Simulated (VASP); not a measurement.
Set up this calculation in VASP 6.6.1, as the native input.

```
Task                   : single point
Functional             : PBE
Potentials or basis    : VASP PAW PBE potentials, release 64 (Cm, As)
Cutoff                 : 500 eV
k mesh                 : 6 × 6 × 6
Occupations            : gaussian, width 0.05 eV
Spin                   : collinear spin
Starting moments       : [7.47, -0.13] μB
Hubbard terms          : Cm f U = 2.0 eV
Dipole correction      : no
Further INCAR settings : ALGO = Normal; EDIFF = 1e-06; NBANDS = 22
```

The structure of CmAs lies in POSCAR:

```
CmAs
1.0
    0.0000000000      2.9704763566      2.9704763566
    2.9704763566      0.0000000000      2.9704763566
    2.9704763566      2.9704763566      0.0000000000
Cm As
1 1
Direct
    0.5000000000      0.5000000000      0.5000000000
    0.0000000000      0.0000000000      0.0000000000
```

These files were run (other wordings do the same):

INCAR

```
SYSTEM = CmAs
ALGO = Normal ; EDIFF = 1E-6
ENCUT = 500 ; GGA = PE
GGA_COMPAT = .FALSE. ; ISIF = 2
ISMEAR = 0 ; ISPIN = 2
LASPH = .TRUE. ; LCHARG = .FALSE.
LDAU = .TRUE. ; LDAUJ = 0 0
LDAUL = 3 -1 ; LDAUPRINT = 1
LDAUTYPE = 2 ; LDAUU = 2 0
LMAXMIX = 6 ; LORBIT = 11
LREAL = .FALSE. ; LWAVE = .FALSE.
MAGMOM = 7.47 -0.13 ; NBANDS = 22
NELM = 200 ; PREC = Accurate
SIGMA = 0.05
```

KPOINTS

```
k-points
0
G
  6 6 6
  0 0 0
```

Potentials or basis: VASP PAW PBE potentials, release 64 (Cm, As).

Run with:

```sh
$ cat potpaw_PBE.64/Cm/POTCAR potpaw_PBE.64/As/POTCAR > POTCAR
$ mpirun -np 1 vasp_std > vasp.out
```

Results of the run:

- Pressure: 0.3 GPa
- Band gap on the k mesh: zero (filled and empty bands overlap)
- Net moment: 6.97 μB per cell
- Site moments: Cm +6.83; As -0.11 μB
- Valence electrons inside the program's atomic spheres: Cm 16.11; As 2.86

Caveat: the magnetic or orbital state may not be the lowest; spin-orbit coupling is left out, which moves the levels of the heavy elements; the U is typed as a test and isn't derived for this compound.

Wall time 3.6 min on 1 thread of Intel Xeon 8259CL, on a shared host, peak memory 0.24 GiB.
